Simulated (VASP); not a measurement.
# BN (P6_3/mmc) in VASP: notebook

BN is run at these levels: LDA, PBE, r2SCAN; tasks: single point.

All numbers are computed with VASP 6.6.1; they aren't measurements. Logs are shortened: lines on timing, memory, paths and dates and some standing lists are left out, and cuts for length are marked.

## 1. The cell of the first run

Symmetry: P6_3/mmc, No. 194, hexagonal system. Conventional cell: a = 2.501 Å, b = 2.501 Å, c = 6.893 Å, α = 90.00°, β = 90.00°, γ = 120.00°. B (site symmetry -6m2) has 3 N at 1.44 Å within 1.9 Å. N (site symmetry -6m2) has 3 B at 1.44 Å within 1.9 Å.

## 2. Single point, LDA

INCAR reads:

```
PREC = Accurate
ENCUT = 600
EDIFF = 1E-6
ISMEAR = 0
SIGMA = 0.01
LREAL = F
LASPH = T
NELM = 120
ALGO = Normal
ISIF = 2
LWAVE = F
LCHARG = F
NBANDS = 16
GGA_COMPAT = F
```

KPOINTS reads:

```
Automatic mesh
0
Gamma
  9 9 4
```

POSCAR reads:

```
BN
1.0
    2.5008381421      0.0000000000      0.0000000000
   -1.2504190710      2.1657893618      0.0000000000
    0.0000000000      0.0000000000      6.8931351828
B N
2 2
Direct
    0.3333333333      0.6666666667      0.2500000000
    0.6666666667      0.3333333333      0.7500000000
    0.6666666667      0.3333333333      0.2500000000
    0.3333333333      0.6666666667      0.7500000000
```

Potentials or basis: VASP PAW LDA potentials, release 64 (B, N).

Started as:

```console
$ cat potpaw_LDA.64/B/POTCAR potpaw_LDA.64/N/POTCAR > POTCAR
$ mpirun -np 1 vasp_std > vasp.out
```

OUTCAR:

```text
PREC = Accurate
   ENCUT = 600
   EDIFF = 1E-6
   ISMEAR = 0
   LREAL = F
   LASPH = T
   NELM = 120
   ISIF = 2

 ion  position               nearest neighbor table
   1  0.333  0.667  0.250-   3 1.44   3 1.44   3 1.44
   2  0.667  0.333  0.750-   4 1.44   4 1.44   4 1.44
   3  0.667  0.333  0.250-   1 1.44   1 1.44   1 1.44
   4  0.333  0.667  0.750-   2 1.44   2 1.44   2 1.44

  LATTYP: Found a hexagonal cell.
 ALAT       =     2.5008381421
 C/A-ratio  =     2.7563299946

  Lattice vectors:

 A1 = (   2.5008381421,   0.0000000000,   0.0000000000)
 A2 = (  -1.2504190710,   2.1657893618,   0.0000000000)
 A3 = (   0.0000000000,   0.0000000000,   6.8931351828)

Analysis of symmetry for initial positions (statically):
=====================================================================
 Subroutine PRICEL returns:
 Original cell was already a primitive cell.

 Routine SETGRP: Setting up the symmetry group for a
 hexagonal supercell.

 Subroutine GETGRP returns: Found 24 space group operations
 (whereof 12 operations were pure point group operations)
 out of a pool of 24 trial point group operations.

The static configuration has the point symmetry D_3d.
 The point group associated with its full space group is D_6h.

Analysis of symmetry for dynamics (positions and initial velocities):
=====================================================================
 Subroutine PRICEL returns:
 Original cell was already a primitive cell.

 Routine SETGRP: Setting up the symmetry group for a
 hexagonal supercell.

 Subroutine GETGRP returns: Found 24 space group operations
 (whereof 12 operations were pure point group operations)
 out of a pool of 24 trial point group operations.

The dynamic configuration has the point symmetry D_3d.
 The point group associated with its full space group is D_6h.

 Subroutine INISYM returns: Found 24 space group operations
 (whereof 12 operations are pure point group operations),
 and found     1 'primitive' translations

----------------------------------------------------------------------------------------

                                     Primitive cell

  volume of cell :      37.3352

  direct lattice vectors                    reciprocal lattice vectors
     2.500838142  0.000000000  0.000000000     0.399865942  0.230862709  0.000000000
    -1.250419071  2.165789362  0.000000000     0.000000000  0.461725419  0.000000000
     0.000000000  0.000000000  6.893135183     0.000000000  0.000000000  0.145071868

  length of vectors
     2.500838142  2.500838142  6.893135183     0.461725419  0.461725419  0.145071868

  position of ions in fractional coordinates (direct lattice)
     0.333333333  0.666666667  0.250000000
     0.666666667  0.333333333  0.750000000
     0.666666667  0.333333333  0.250000000
     0.333333333  0.666666667  0.750000000

  ion indices of the primitive-cell ions
   primitive index   ion index
                 1           1
                 2           2
                 3           3
                 4           4

----------------------------------------------------------------------------------------

 KPOINTS: Automatic mesh

Automatic generation of k-mesh.
 Grid dimensions read from file:
 generate k-points for:    9    9    4

 Generating k-lattice:

  Cartesian coordinates                     Fractional coordinates (reciprocal lattice)
     0.044429549  0.025651412  0.000000000     0.111111111 -0.000000000  0.000000000
     0.000000000  0.051302824  0.000000000     0.000000000  0.111111111  0.000000000
     0.000000000  0.000000000  0.036267967     0.000000000  0.000000000  0.250000000

  Length of vectors
     0.051302824  0.051302824  0.036267967

  Shift w.r.t. Gamma in fractional coordinates (k-lattice)
     0.000000000  0.000000000  0.000000000

 Subroutine IBZKPT returns following result:
 ===========================================

 Found     36 irreducible k-points:

 Following reciprocal coordinates:
            Coordinates               Weight
  0.000000  0.000000  0.000000      1.000000
  0.111111  0.000000  0.000000      6.000000
  0.222222  0.000000  0.000000      6.000000
  0.333333  0.000000  0.000000      6.000000
  0.444444  0.000000  0.000000      6.000000
  0.111111  0.111111  0.000000      6.000000
[... 16 lines left out ...]
  0.333333  0.222222  0.250000     24.000000
  0.333333  0.333333  0.250000      4.000000
 [... further k-points ...]
   k-points           NKPTS =     36   k-points in BZ     NKDIM =     36   number of bands    NBANDS=     16
   number of dos      NEDOS =    301   number of ions     NIONS =      4
   total plane-waves  NPLWV =  22400
   dimension x,y,z NGX =    20 NGY =   20 NGZ =   56
   dimension x,y,z NGXF=    40 NGYF=   40 NGZF=  112
   ions per type =               2   2
   NGX,Y,Z   is equivalent  to a cutoff of  13.30, 13.30, 13.51 a.u.
   NGXF,Y,Z  is equivalent  to a cutoff of  26.59, 26.59, 27.01 a.u.
 SYSTEM =  unknown system
   PREC   = accura    normal or accurate (medium, high low for compatibility)
   ISTART =      0    job   : 0-new  1-cont  2-samecut
   ICHARG =      2    charge: 1-file 2-atom 10-const
   ISPIN  =      1    spin polarized calculation?
   LNONCOLLINEAR =      F non collinear calculations
   LSORBIT =      F    spin-orbit coupling
   LASPH  =      T    aspherical Exc in radial PAW
   ENCUT  =  600.0 eV  44.10 Ry    6.64 a.u.   4.99  4.99 13.77*2*pi/ulx,y,z
   NELM   =    120;   NELMIN=  2; NELMDL= -5     # of ELM steps
   EDIFF  = 0.1E-05   stopping-criterion for ELM
   LREAL  =      F    real-space projection
   EDIFFG = 0.1E-04   stopping-criterion for IOM
   NSW    =      0    number of steps for IOM
   IBRION =     -1    ionic relax: 0-MD 1-quasi-New 2-CG
   NFREE  =      0    steps in history (QN), initial steepest desc. (CG)
   ISIF   =      2    stress and relaxation
   ISYM   =      2    0-nonsym 1-usesym 2-fastsym
   POTIM  = 0.5000    time-step for ionic-motion
   TEBEG  =    0.0;   TEEND  =   0.0 temperature during run
   PSTRESS=    0.0 pullay stress
   NELECT =      16.0000    total number of electrons
   NUPDOWN=      -1.0000    fix difference up-down
   EMIN   =  10.00;   EMAX   =-10.00  energy-range for DOS
   EFERMI =   0.00;   METHOD = LEGACY
   ISMEAR =     0;   SIGMA  =   0.01  broadening in eV -4-tet -1-fermi 0-gaus
   EFERMI_NEDOS =   21; number of points for ismear=-14 and -15
   IALGO  =     38    algorithm
   IMIX   =      4    mixing-type and parameters
     AMIX     =   0.40;   BMIX     =  1.00
     AMIX_MAG =   1.60;   BMIX_MAG =  1.00
  volume/ion in A,a.u.               =       9.33        62.99
  Fermi-wavevector in a.u.,A,eV,Ry     =   1.234266  2.332424 20.727273  1.523412
  Thomas-Fermi vector in A             =   2.368963
   LORBIT       =      0    0 simple, 1 ext, 2 COOP (PROOUT), +10 PAW based schemes
   GGA     = CA    functional components
   LHFCALC =     F    Hartree Fock is set to
   AEXX    =    0.0000 exact exchange contribution
   IVDW    =     0    specifies the selected vdW correction
   LEPSILON=     F    determine dielectric tensor
   LRPA    =     F    only Hartree local field effects (RPA)
 non-spin polarized calculation
 Gauss-broadening in eV      SIGMA  =   0.01
  energy-cutoff  :      600.00
  volume of cell :       37.34
 maximum number of plane-waves:      1272
 NGX is ok and might be reduce to    20
   NGX =  9   NGY =  9   NGZ = 27

 number of electron      16.0000002 magnetization

 Free energy of the ion-electron system (eV)
  ---------------------------------------------------
  ext. energy  EPLUGINS =         0.00000000
  ---------------------------------------------------
  free energy    TOTEN  =       -38.57245144 eV

  energy without entropy =      -38.57245144  energy(sigma->0) =      -38.57245144

 E-fermi :   1.9411     XC(G=0): -10.2944

 val. band max:        1.8620741748   @ k =   0.3333   0.3333   0.5000
 cond. band min:       6.1187458117   @ k =   0.4444   0.1111   0.0000
 fundamental gap:      4.2566716369
 Fermi energy:         1.9410994433

 k-point     1 :       0.0000    0.0000    0.0000
  band No.  band energies     occupation
      1     -15.7154      2.00000
      2     -15.4791      2.00000
      3      -4.3318      2.00000
      4      -2.4832      2.00000
      5       0.5220      2.00000
      6       0.5220      2.00000
[... 8 lines left out ...]
     15      14.0117      0.00000
     16      14.7122      0.00000

 k-point     2 :       0.1111    0.0000    0.0000
  band No.  band energies     occupation
      1     -15.4746      2.00000
      2     -15.2451      2.00000
      3      -3.9985      2.00000
      4      -2.1808      2.00000
      5      -0.4200      2.00000
      6      -0.4007      2.00000
[... 8 lines left out ...]
     15      14.4572      0.00000
     16      14.7779      0.00000

 k-point     3 :       0.2222    0.0000    0.0000
  band No.  band energies     occupation
      1     -14.7758      2.00000
      2     -14.5676      2.00000
      3      -3.0214      2.00000
      4      -2.5926      2.00000
      5      -2.5581      2.00000
      6      -1.3067      2.00000
[... 8 lines left out ...]
     15      16.3513      0.00000
     16      16.9960      0.00000

 k-point     4 :       0.3333    0.0000    0.0000
  band No.  band energies     occupation
      1     -13.7245      2.00000
      2     -13.5568      2.00000
      3      -4.9891      2.00000
      4      -4.9308      2.00000
      5      -1.7441      2.00000
      6      -1.7003      2.00000
[... 8 lines left out ...]
     15      17.2958      0.00000
     16      20.3108      0.00000
[... 324 lines left out ...]
 k-point    22 :       0.2222    0.2222    0.2500
  band No.  band energies     occupation
      1     -13.1326      2.00000
      2     -13.0313      2.00000
      3      -5.1639      2.00000
      4      -5.1536      2.00000
      5      -3.3872      2.00000
      6      -3.3593      2.00000
[... 8 lines left out ...]
     15      16.1649      0.00000
     16      17.4935      0.00000

 k-point    23 :       0.3333    0.2222    0.2500
  band No.  band energies     occupation
      1     -12.2407      2.00000
      2     -12.1917      2.00000
      3      -6.3037      2.00000
      4      -6.2573      2.00000
      5      -4.2323      2.00000
      6      -4.1990      2.00000
[... 8 lines left out ...]
     15      17.1158      0.00000
     16      18.2828      0.00000

 k-point    24 :       0.3333    0.3333    0.2500
  band No.  band energies     occupation
      1     -11.8706      2.00000
      2     -11.8706      2.00000
      3      -6.1618      2.00000
      4      -6.0737      2.00000
      5      -5.1985      2.00000
      6      -5.1985      2.00000
[... 8 lines left out ...]
     15      18.3309      0.00000
     16      19.2392      0.00000

 [... further k-points ...]

------------------------ aborting loop because EDIFF is reached ----------------------------------------

  FORCE on cell =-STRESS in cart. coord.  units (eV):
  Direction    XX          YY          ZZ          XY          YZ          ZX
  --------------------------------------------------------------------------------------
  -------------------------------------------------------------------------------------
  Total       -1.0739021     -1.0739021     -0.3223691     -0.0000000      0.0000000     -0.0000000
  in kB      -46.0846909    -46.0846909    -13.8339238     -0.0000000      0.0000000     -0.0000000
  external PRESSURE =     -35.3344352 kB  Pullay stress =       0.0000000 kB

 VOLUME and BASIS-vectors are now :
 -----------------------------------------------------------------------------
  energy-cutoff  :      600.00
  volume of cell :       37.34
      direct lattice vectors                 reciprocal lattice vectors
     2.500838142  0.000000000  0.000000000     0.399865942  0.230862709  0.000000000
    -1.250419071  2.165789362  0.000000000     0.000000000  0.461725419  0.000000000
     0.000000000  0.000000000  6.893135183     0.000000000  0.000000000  0.145071868

 POSITION                                       TOTAL-FORCE (eV/Angst)
 -----------------------------------------------------------------------------------
     -0.00000      1.44386      1.72328        -0.000000      0.000000      0.000000
      1.25042      0.72193      5.16985         0.000000     -0.000000      0.000000
      1.25042      0.72193      1.72328        -0.000000      0.000000      0.000000
     -0.00000      1.44386      5.16985         0.000000     -0.000000      0.000000
 -----------------------------------------------------------------------------------
    total drift:                               -0.000000      0.000000     -0.000000

  FREE ENERGIE OF THE ION-ELECTRON SYSTEM (eV)
  ---------------------------------------------------
  free  energy   TOTEN  =       -38.5724514394 eV

  energy  without entropy=      -38.5724514394  energy(sigma->0) =      -38.57245144
```

It took 13 s on 1 thread of Intel Xeon 8481C, shared host; peak memory 0.14 GiB.

What came out:

- Free energy: -38.5725 eV
- Pressure: -3.5 GPa
- Band gap on the k mesh: 4.26 eV (least direct gap 4.52 eV)

Levels at points of the mesh, in eV from the valence-band top:
```
           k point  band 4  band 5  band 6  band 7  band 8  band 9  band 10  band 11  band 12  band 13
(0.00, 0.00, 0.00)   -4.35   -1.34   -1.34   -1.31   -1.31    4.70     9.57    11.47    11.47    11.56
(0.00, 0.00, 0.50)   -5.37   -1.33   -1.33   -1.33   -1.33    6.91     6.91    11.52    11.52    11.52
```

Caveat: the cell stands under tension. A k mesh can miss the band edges.

## 3. Single point, PBE

INCAR reads:

```
ALGO = Normal
EDIFF = 1E-6
ENCUT = 600
GGA = PE
GGA_COMPAT = False
ISIF = 2
ISMEAR = 0
LASPH = True
LCHARG = True
LELF = True
LREAL = False
LVHAR = True
LWAVE = False
NBANDS = 16
NELM = 120
PREC = Accurate
SIGMA = 0.01
```

KPOINTS reads:

```
k-points
0
Gamma
  12 12 4
```

POSCAR is that of step 2.

Potentials or basis: VASP PAW PBE potentials, release 64 (B, N).

Started as:

```console
$ cat potpaw_PBE.64/B/POTCAR potpaw_PBE.64/N/POTCAR > POTCAR
$ mpirun -np 1 vasp_std > vasp.out
```

It took 29 s on 1 thread of Intel Xeon 8481C, shared host; peak memory 0.17 GiB.

The run converged. Its results:

* Free energy: -35.1772 eV
* Pressure: 3.7 GPa
* Band gap on the k mesh: 4.34 eV (least direct gap 4.66 eV)

Stress tensor (GPa, compression positive):
```
4.73 0.00 0.00
0.00 4.73 0.00
0.00 0.00 1.66
```

Levels at points of the mesh, in eV from the valence-band top:
| k point | band 6 | band 7 | band 8 | band 9 | band 10 | band 11 |
| --- | --- | --- | --- | --- | --- | --- |
| (0.00, 0.00, 0.00) | -1.33 | -1.30 | -1.30 | 5.05 | 9.89 | 11.59 |
| (0.50, 0.00, 0.00) | -4.10 | -1.34 | -0.52 | 4.34 | 5.50 | 9.54 |
| (0.00, 0.00, 0.50) | -1.31 | -1.31 | -1.31 | 7.21 | 7.21 | 11.64 |
| (0.50, 0.00, 0.50) | -4.12 | -0.92 | -0.92 | 4.76 | 4.76 | 9.93 |

Caveat: the cell stands under pressure; this functional lacks dispersion, which binds layers or chains, so the pressure and a relaxed spacing across them are unreliable.

[end of part 1 of 2]
